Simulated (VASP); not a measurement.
# Hf4O3 (P1) in VASP: further runs

The runs below take Hf4O3 through relaxation of cell and atoms, with PBE.

Everything below comes from runs of VASP 6.6.1. Logs are shortened: lines on timing, memory, paths and dates and some standing lists are left out, and cuts for length are marked.

## (1) The cell of the first run

The typed cell holds 7 atoms: a = 4.818 Å, b = 4.794 Å, c = 5.026 Å, α = 89.48°, β = 89.94°, γ = 91.60°.

## (2) Relaxation of cell and atoms, PBE

INCAR

```
PREC     = Accurate       # precision mode
ENCUT    = 600            # plane-wave cutoff, eV
EDIFF    = 1E-7           # SCF threshold, eV
ISMEAR   = 0              # smearing method
SIGMA    = 0.2            # smearing width, eV
LREAL    = F              # projectors in reciprocal space
LASPH    = T              # aspherical terms in the spheres
NELM     = 60             # most SCF steps
ALGO     = Normal         # electronic algorithm
ISIF     = 3              # what is computed and relaxed
LWAVE    = F              # write WAVECAR
LCHARG   = F              # write CHGCAR
GGA      = PE             # functional
IBRION   = 2              # ionic algorithm
NSW      = 80             # ionic steps
EDIFFG   = -0.025         # ionic threshold
```

KPOINTS

```
Automatic mesh
0
Gamma
  4 4 4
```

POSCAR

```
Hf4O3
1.0
    4.8178626717     -0.0671234185      0.0028446887
   -0.0671234185      4.7936050945      0.0217547456
    0.0029948844      0.0229033670      5.0258904821
Hf O
4 3
Direct
    0.2598346984      0.3102266017      0.2529411622
    0.7163393084      0.8121790144      0.2243206090
    0.7774935911      0.2158090048      0.7441385715
    0.2775422079      0.7248451580      0.7922102398
   -0.0186454523     -0.0293805087      0.9641204617
   -0.0210351761     -0.0550373167      0.5197112116
    0.5084708226      0.5213580466      1.0025577442
```

Potentials or basis: VASP PAW PBE potentials, release 64 (Hf_pv, O).

Run with:

```
cat potpaw_PBE.64/Hf_pv/POTCAR potpaw_PBE.64/O/POTCAR > POTCAR
mpirun -np 1 vasp_std > vasp.out
```

OUTCAR:

```text
PREC = Accurate
   ENCUT = 600
   EDIFF = 1E-7
   ISMEAR = 0
   LREAL = F
   LASPH = T
   NELM = 60
   ISIF = 3
   GGA = PE
   IBRION = 2
   NSW = 80
   EDIFFG = -0.025

 ion  position               nearest neighbor table
   1  0.260  0.310  0.253-   7 1.99   5 2.55   6 2.55   4 3.04   2 3.22   2 3.30   4 3.38   3 3.41
                             3 3.48   2 3.50   3 3.55   2 3.61   3 3.61   4 3.66
   2  0.716  0.812  0.224-   5 1.96   7 2.04   6 2.05   4 3.06   3 3.09   1 3.22   3 3.27   1 3.30
                             1 3.50   4 3.50   4 3.56   1 3.61   3 3.78   3 3.87
   3  0.777  0.216  0.744-   5 1.90   6 2.00   7 2.38   2 3.09   2 3.27   4 3.33   4 3.39   1 3.41
                             4 3.42   1 3.48   4 3.49   1 3.55   1 3.61   2 3.78   2 3.87
   4  0.278  0.725  0.792-   7 1.83   5 2.07   6 2.26   1 3.04   2 3.06   3 3.33   1 3.38   3 3.39
                             3 3.42   3 3.49   2 3.50   2 3.56   1 3.66
   5  0.981  0.971  0.964-   3 1.90   2 1.96   4 2.07   1 2.55
   6  0.979  0.945  0.520-   3 2.00   2 2.05   4 2.26   1 2.55
   7  0.508  0.521  0.003-   4 1.83   1 1.99   2 2.04   3 2.38

  LATTYP: Found a triclinic cell.
 ALAT       =     8.4060748827
 B/A-ratio  =     0.5978942170
 C/A-ratio  =     0.5731963068
 COS(alpha) =     0.0011227264
 COS(beta)  =     0.5579406427
 COS(gamma) =     0.6037196207

  Lattice vectors:

 A1 = (   4.7537341376,   4.7493850430,   5.0504899164)
 A2 = (   0.0029948844,   0.0229033670,   5.0258904821)
 A3 = (   4.8178626717,  -0.0671234185,   0.0028446887)

Analysis of symmetry for initial positions (statically):
=====================================================================
 Subroutine PRICEL returns:
 Original cell was already a primitive cell.

 Routine SETGRP: Setting up the symmetry group for a
 triclinic supercell.

 Subroutine GETGRP returns: Found  1 space group operations
 (whereof  1 operations were pure point group operations)
 out of a pool of  2 trial point group operations.

The static configuration has the point symmetry C_1 .

Analysis of symmetry for dynamics (positions and initial velocities):
=====================================================================
 Subroutine PRICEL returns:
 Original cell was already a primitive cell.

 Routine SETGRP: Setting up the symmetry group for a
 triclinic supercell.

 Subroutine GETGRP returns: Found  1 space group operations
 (whereof  1 operations were pure point group operations)
 out of a pool of  2 trial point group operations.

The dynamic configuration has the point symmetry C_1 .

 Subroutine INISYM returns: Found  1 space group operations
 (whereof  1 operations are pure point group operations),
 and found     1 'primitive' translations

----------------------------------------------------------------------------------------

                                     Primitive cell

  volume of cell :     116.0475

  direct lattice vectors                    reciprocal lattice vectors
     4.817862672 -0.067123419  0.002844689     0.207601508  0.002907603 -0.000136958
    -0.067123419  4.793605095  0.021754746     0.002907603  0.208656298 -0.000952595
     0.002994884  0.022903367  5.025890482    -0.000130090 -0.000904822  0.198973916

  length of vectors
     4.818331077  4.794124386  5.025943560     0.207621914  0.208678730  0.198976016

  position of ions in fractional coordinates (direct lattice)
     0.259834698  0.310226602  0.252941162
     0.716339308  0.812179014  0.224320609
     0.777493591  0.215809005  0.744138572
     0.277542208  0.724845158  0.792210240
     0.981354548  0.970619491  0.964120462
     0.978964824  0.944962683  0.519711212
     0.508470823  0.521358047  0.002557744

  ion indices of the primitive-cell ions
   primitive index   ion index
                 1           1
                 2           2
                 3           3
                 4           4
                 5           5
                 6           6
                 7           7

----------------------------------------------------------------------------------------

 KPOINTS: Automatic mesh

Automatic generation of k-mesh.
 Grid dimensions read from file:
 generate k-points for:    4    4    4

 Generating k-lattice:

  Cartesian coordinates                     Fractional coordinates (reciprocal lattice)
     0.051900377  0.000726901 -0.000034240     0.250000000 -0.000000000  0.000000000
     0.000726901  0.052164074 -0.000238149     0.000000000  0.250000000  0.000000000
    -0.000032522 -0.000226205  0.049743479     0.000000000 -0.000000000  0.250000000

  Length of vectors
     0.051905479  0.052169682  0.049744004

  Shift w.r.t. Gamma in fractional coordinates (k-lattice)
     0.000000000  0.000000000  0.000000000

 Subroutine IBZKPT returns following result:
 ===========================================

 Found     36 irreducible k-points:

 Following reciprocal coordinates:
            Coordinates               Weight
  0.000000  0.000000  0.000000      1.000000
  0.250000 -0.000000 -0.000000      2.000000
  0.500000 -0.000000 -0.000000      1.000000
 -0.000000  0.250000 -0.000000      2.000000
  0.250000  0.250000 -0.000000      2.000000
  0.500000  0.250000 -0.000000      2.000000
[... 16 lines left out ...]
  0.000000 -0.250000  0.250000      2.000000
  0.250000 -0.250000  0.250000      2.000000
 [... further k-points ...]
   k-points           NKPTS =     36   k-points in BZ     NKDIM =     36   number of bands    NBANDS=     34
   number of dos      NEDOS =    301   number of ions     NIONS =      7
   total plane-waves  NPLWV =  64000
   dimension x,y,z NGX =    40 NGY =   40 NGZ =   40
   dimension x,y,z NGXF=    80 NGYF=   80 NGZF=   80
   ions per type =               4   3
   NGX,Y,Z   is equivalent  to a cutoff of  13.80, 13.87, 13.23 a.u.
   NGXF,Y,Z  is equivalent  to a cutoff of  27.60, 27.74, 26.46 a.u.
 SYSTEM =  unknown system
   PREC   = accura    normal or accurate (medium, high low for compatibility)
   ISTART =      0    job   : 0-new  1-cont  2-samecut
   ICHARG =      2    charge: 1-file 2-atom 10-const
   ISPIN  =      1    spin polarized calculation?
   LNONCOLLINEAR =      F non collinear calculations
   LSORBIT =      F    spin-orbit coupling
   LASPH  =      T    aspherical Exc in radial PAW
   ENCUT  =  600.0 eV  44.10 Ry    6.64 a.u.   9.62  9.58 10.04*2*pi/ulx,y,z
   NELM   =     60;   NELMIN=  2; NELMDL= -5     # of ELM steps
   EDIFF  = 0.1E-06   stopping-criterion for ELM
   LREAL  =      F    real-space projection
   EDIFFG = -.3E-01   stopping-criterion for IOM
   NSW    =     80    number of steps for IOM
   IBRION =      2    ionic relax: 0-MD 1-quasi-New 2-CG
   NFREE  =      1    steps in history (QN), initial steepest desc. (CG)
   ISIF   =      3    stress and relaxation
   ISYM   =      2    0-nonsym 1-usesym 2-fastsym
   POTIM  = 0.5000    time-step for ionic-motion
   TEBEG  =    0.0;   TEEND  =   0.0 temperature during run
   PSTRESS=    0.0 pullay stress
   NELECT =      58.0000    total number of electrons
   NUPDOWN=      -1.0000    fix difference up-down
   EMIN   =  10.00;   EMAX   =-10.00  energy-range for DOS
   EFERMI =   0.00;   METHOD = LEGACY
   ISMEAR =     0;   SIGMA  =   0.20  broadening in eV -4-tet -1-fermi 0-gaus
   EFERMI_NEDOS =   21; number of points for ismear=-14 and -15
   IALGO  =     38    algorithm
   IMIX   =      4    mixing-type and parameters
     AMIX     =   0.40;   BMIX     =  1.00
     AMIX_MAG =   1.60;   BMIX_MAG =  1.00
  volume/ion in A,a.u.               =      16.58       111.88
  Fermi-wavevector in a.u.,A,eV,Ry     =   1.299189  2.455111 22.965155  1.687891
  Thomas-Fermi vector in A             =   2.430469
   LORBIT       =      0    0 simple, 1 ext, 2 COOP (PROOUT), +10 PAW based schemes
   GGA     = PE    functional components
   LHFCALC =     F    Hartree Fock is set to
   AEXX    =    0.0000 exact exchange contribution
   IVDW    =     0    specifies the selected vdW correction
   LEPSILON=     F    determine dielectric tensor
   LRPA    =     F    only Hartree local field effects (RPA)
 conjugate gradient relaxation of ions
 non-spin polarized calculation
 Gauss-broadening in eV      SIGMA  =   0.20
  energy-cutoff  :      600.00
  volume of cell :      116.05
 maximum number of plane-waves:      3900
 NGX is ok and might be reduce to    40
   NGX = 19   NGY = 19   NGZ = 21

--------------------------------------- Ionic step        1  -------------------------------------------

 number of electron      58.0000001 magnetization

 Free energy of the ion-electron system (eV)
  ---------------------------------------------------
  ext. energy  EPLUGINS =         0.00000000
  ---------------------------------------------------
  free energy    TOTEN  =       -66.57866617 eV

  energy without entropy =      -66.50624550  energy(sigma->0) =      -66.54245583

------------------------ aborting loop because EDIFF is reached ----------------------------------------

  FORCE on cell =-STRESS in cart. coord.  units (eV):
  Direction    XX          YY          ZZ          XY          YZ          ZX
  --------------------------------------------------------------------------------------
  -------------------------------------------------------------------------------------
  Total        7.6547793      6.6676402     11.6016203     -2.0492958     -6.8180823      4.3077984
  in kB      105.6835682     92.0549093    160.1745247    -28.2930295    -94.1319456     59.4744130
  external PRESSURE =     119.3043341 kB  Pullay stress =       0.0000000 kB
[... 28 lines left out ...]
--------------------------------------- Ionic step        2  -------------------------------------------

 number of electron      57.9999997 magnetization

 E-fermi :   3.9424     XC(G=0): -10.2461

 val. band max:        3.9256075189   @ k =   0.2500   0.5000   0.2500
 cond. band min:       3.9465933304   @ k =   0.5000   0.2500   0.5000
 fundamental gap:      0.0209858116
 Fermi energy:         3.9424352665

 k-point     1 :       0.0000    0.0000    0.0000
  band No.  band energies     occupation
      1     -28.3572      2.00000
      2     -28.1576      2.00000
      3     -28.1374      2.00000
      4     -28.0745      2.00000
      5     -28.0169      2.00000
      6     -27.9653      2.00000
[... 877 lines left out ...]
     33       5.6031      0.00000
     34       5.8788      0.00000

 [... further k-points ...]
[... 5 lines left out ...]
  --------------------------------------------------------------------------------------
  -------------------------------------------------------------------------------------
  Total      -12.8136588    -12.4356879    -14.6876766      1.2353207      2.7628991     -0.2238976
  in kB     -149.1950068   -144.7941268   -171.0150123     14.3833772     32.1696363     -2.6069374
  external PRESSURE =    -155.0013820 kB  Pullay stress =       0.0000000 kB
[... 63 lines left out ...]
  FREE ENERGIE OF THE ION-ELECTRON SYSTEM (eV)
  ---------------------------------------------------
  free  energy   TOTEN  =       -67.9274511270 eV

  energy  without entropy=      -67.8412280383  energy(sigma->0) =      -67.88433958

[... ionic steps 4 to 26 ...]

--------------------------------------- Ionic step       27  -------------------------------------------

 number of electron      57.9999999 magnetization

------------------------ aborting loop because EDIFF is reached ----------------------------------------
[... 77 lines left out ...]
--------------------------------------- Ionic step       29  -------------------------------------------

 number of electron      57.9999998 magnetization

 Free energy of the ion-electron system (eV)
  ---------------------------------------------------
  ext. energy  EPLUGINS =         0.00000000
  ---------------------------------------------------
  free energy    TOTEN  =       -69.18104973 eV

  energy without entropy =      -69.10006860  energy(sigma->0) =      -69.14055917

 E-fermi :   5.2863     XC(G=0): -11.0729

 val. band max:        5.2860949255   @ k =   0.2500  -0.0000  -0.0000
 cond. band min:       5.3616415137   @ k =   0.2500  -0.0000   0.2500
 fundamental gap:      0.0755465882
 Fermi energy:         5.2862578886

 k-point     1 :       0.0000    0.0000    0.0000
  band No.  band energies     occupation
      1     -26.9916      2.00000
      2     -26.5612      2.00000
      3     -26.4521      2.00000
      4     -26.3694      2.00000
      5     -26.3686      2.00000
      6     -26.2349      2.00000
[... 877 lines left out ...]
     33       6.9492      0.00000
     34       7.1768      0.00000

 [... further k-points ...]
[... 5 lines left out ...]
  --------------------------------------------------------------------------------------
  -------------------------------------------------------------------------------------
  Total        0.0458105      0.0535080      0.0530932     -0.0436365     -0.0354656      0.0256016
  in kB        0.6360378      0.7429110      0.7371526     -0.6058549     -0.4924088      0.3554561
  external PRESSURE =       0.7053671 kB  Pullay stress =       0.0000000 kB
[... 22 lines left out ...]
  FREE ENERGIE OF THE ION-ELECTRON SYSTEM (eV)
  ---------------------------------------------------
  free  energy   TOTEN  =       -69.1810497346 eV

  energy  without entropy=      -69.1000686020  energy(sigma->0) =      -69.14055917

 reached required accuracy - stopping structural energy minimisation
```

Run time: 23 min. Hardware: 1 thread of Intel Xeon 6975P-C (Granite Rapids), shared host; peak memory 0.35 GiB.

Results:

```yaml
Free_energy: -69.1810 eV
Relaxed_volume: 16.49 Å³/atom
Relaxed_cell: a = 4.791 Å, b = 4.788 Å, c = 5.031 Å, α = 89.97°, β = 90.03°, γ = 89.92°
Space_group_after_relaxing_to_0.1_Å: P-42m (No. 111)
Energy_gained_by_relaxing: 371.8 meV/atom
Ionic_steps: 29
Pressure_after_relaxing: 0.1 GPa
Largest_force_after_relaxing: 0.021 eV/Å
Band_gap_on_the_k_mesh: zero (bands 29 and 30 overlap by 0.93 eV)
```

Forces in eV/Å, atoms in the order of the input:
```
Hf   0.007 -0.001  0.000
Hf  -0.004 -0.008  0.012
Hf   0.014  0.016 -0.002
Hf  -0.004  0.003 -0.014
O   -0.009  0.005  0.005
O    0.000  0.001  0.000
O   -0.004 -0.017 -0.002
```

Step by step:
```csv
step,energy change (eV),largest force (eV/Å),pressure (GPa),volume (Å³)
1,0.0000,6.8963,11.93,116.05
2,-0.1492,1.8983,-15.50,137.60
3,-1.3488,1.5214,-6.72,124.80
4,-1.3601,1.5335,-5.98,124.20
5,-1.3636,1.5972,-5.13,123.56
6,-1.9474,1.3805,0.48,116.89
7,-2.0912,1.6000,7.31,111.49
8,-2.3276,0.9198,4.70,112.17
9,-2.3631,1.1611,3.73,112.57
10,-2.4606,0.6489,0.01,114.98
11,-2.4753,0.6303,-2.02,116.48
12,-2.5150,0.5250,-0.85,115.75
13,-2.5406,0.5047,1.23,114.59
14,-2.5638,0.3332,0.26,115.31
15,-2.5700,0.3685,-0.51,115.92
16,-2.5814,0.2455,-0.07,115.65
17,-2.5865,0.2638,0.54,115.31
18,-2.5933,0.1546,-0.44,115.88
19,-2.5934,0.1431,-0.59,115.97
20,-2.5975,0.1134,0.11,115.37
21,-2.5978,0.1158,0.32,115.20
22,-2.5997,0.1188,-0.07,115.43
23,-2.5998,0.1238,-0.17,115.49
24,-2.6010,0.0807,0.09,115.33
25,-2.6013,0.0724,0.30,115.21
26,-2.6021,0.0419,0.00,115.43
27,-2.6021,0.0376,-0.09,115.49
28,-2.6023,0.0260,0.00,115.44
29,-2.6024,0.0212,0.07,115.40
```

Final structure:
```
Hf O
1.0
     4.79089    0.00381   -0.00026
     0.00276    4.78784   -0.00060
    -0.00218    0.00354    5.03080
Hf O
4 3
Cartesian
  1.1989 1.2000 1.2612
  3.5944 3.5948 1.2584
  3.5864 1.1995 3.7690
  1.2018 3.5949 3.7694
  0.0047 4.7874 -0.0004
  4.7889 0.0061 2.5144
  2.3973 2.3969 0.0020
```

Caveat: spin-orbit coupling is left out, which moves the levels of the heavy elements.

## (3) Relaxation of cell and atoms, PBE

This run uses another cell than the first one, of 17.28 Å³/atom.

INCAR

```
  PREC = Accurate
  ENCUT = 600
  EDIFF = 1E-7
  ISMEAR = 0
  SIGMA = 0.2
  LREAL = False
  LASPH = True
  NELM = 100
  ALGO = Normal
  ISIF = 3
  LWAVE = False
  LCHARG = False
  GGA = PE
  IBRION = 2
  NSW = 80
  EDIFFG = -0.025
```

KPOINTS

```
regular mesh
0
Gamma
  4 4 4
```

POSCAR

```
Hf4O3
1.0
   -0.0524974836      0.0835494961      4.8573535439
    4.9500966338     -0.0626555227     -0.0545729262
   -0.0626555227      5.0333904417      0.0868525533
Hf O
4 3
Direct
    0.7554586384      0.7689720401      0.7538073267
    0.7420217196      0.2354809269      0.2586470235
    0.2466976173      0.7346217027      0.2364675060
    0.2540006419      0.2467801344      0.7616548945
    0.4971815395      0.5067101474     -0.0219198480
    0.5074567483      0.0063727147      0.5137353563
    0.4971830950      0.5010623338      0.4976077410
```

Potentials or basis: VASP PAW PBE potentials, release 64 (Hf_pv, O).

Run with:

```
cat potpaw_PBE.64/Hf_pv/POTCAR potpaw_PBE.64/O/POTCAR > POTCAR
mpirun -np 1 vasp_std > vasp.out
```

It took 10 min on 1 thread of Intel Xeon 6975P-C (Granite Rapids), shared host; peak memory 0.34 GiB.

It converged, with:

| Quantity | Value |
| --- | --- |
| Free energy | -68.9273 eV |
| Relaxed volume | 16.70 Å³/atom |
| Relaxed cell | a = 4.769 Å, b = 4.951 Å, c = 4.951 Å, α = 89.98°, β = 90.00°, γ = 89.95° |
| Space group after relaxing (to 0.1 Å) | P-42m (No. 111) |
| Energy gained by relaxing | 69.6 meV/atom |
| Ionic steps | 16 |
| Pressure after relaxing | -0.1 GPa |
| Largest force after relaxing | 0.015 eV/Å |
| Band gap on the k mesh | zero (bands 29 and 30 overlap by 0.66 eV) |

Forces on the atoms (eV/Å):
```
Hf   0.003  0.000 -0.012
Hf  -0.001  0.012 -0.005
Hf  -0.002 -0.004  0.000
Hf   0.007 -0.009  0.009
O   -0.004  0.000  0.003
O    0.006 -0.007  0.007
O   -0.010  0.007 -0.002
```

Stress tensor (GPa, compression positive):
```
-0.10 -0.01 -0.06
-0.01 -0.11  0.03
-0.06  0.03 -0.06
```

The path:
```csv
step,energy change (eV),largest force (eV/Å),pressure (GPa),volume (Å³)
1,0.0000,1.5877,-5.01,120.96
2,-0.1881,1.7744,9.68,111.68
3,-0.3180,1.0035,3.15,115.03
4,-0.4341,0.7178,-0.63,117.37
5,-0.4395,0.6378,-0.11,116.96
6,-0.4717,0.2627,-0.57,117.19
7,-0.4720,0.2525,-0.54,117.17
8,-0.4796,0.2037,0.71,116.37
9,-0.4796,0.2196,0.87,116.28
10,-0.4849,0.1064,0.27,116.64
11,-0.4855,0.1363,-0.02,116.82
12,-0.4864,0.0805,-0.06,116.86
13,-0.4867,0.0662,-0.09,116.90
14,-0.4871,0.0309,0.08,116.80
15,-0.4871,0.0318,0.12,116.78
16,-0.4872,0.0149,-0.09,116.91
```

Final structure:
```
Hf O
1.0
     0.00203   -0.00045    4.76893
     4.95117    0.00085    0.00230
     0.00068    4.95118    0.00008
Hf O
4 3
Cartesian
  3.7335 3.7327 3.5463
  1.2192 1.2174 3.5428
  3.7346 1.2193 1.2282
  1.2197 3.7337 1.2263
  2.4782 4.9505 2.3850
  4.9522 2.4775 2.3861
  2.4771 2.4754 2.3861
```

Levels at points of the mesh, in eV from the Fermi level:
```csv
k point,band 26,band 27,band 28,band 29,band 30,band 31,band 32,band 33
"(0.00, 0.00, 0.00)",-1.20,-0.69,-0.36,-0.36,-0.01,0.26,2.17,2.75
"(0.50, 0.00, 0.00)",-2.01,-0.73,-0.59,-0.54,-0.54,0.51,1.49,2.26
"(0.00, 0.50, 0.00)",-2.27,-0.77,-0.67,-0.41,-0.28,0.79,1.14,1.42
"(0.50, 0.50, 0.00)",-1.60,-1.48,-0.01,0.09,0.53,0.68,1.49,1.76
"(0.00, 0.00, 0.50)",-2.27,-0.77,-0.67,-0.41,-0.28,0.79,1.14,1.42
"(0.50, 0.00, 0.50)",-1.60,-1.48,-0.01,0.09,0.53,0.68,1.49,1.76
"(0.00, 0.50, 0.50)",-1.77,-1.77,-1.67,-0.27,0.50,1.48,1.48,1.75
"(0.50, 0.50, 0.50)",-1.64,-1.10,-1.10,0.12,1.18,1.19,1.35,2.62
```

Caveat: spin-orbit coupling is left out, which moves the levels of the heavy elements.

The gap in the log of VASP goes by the Fermi energy; the results here count the filled bands.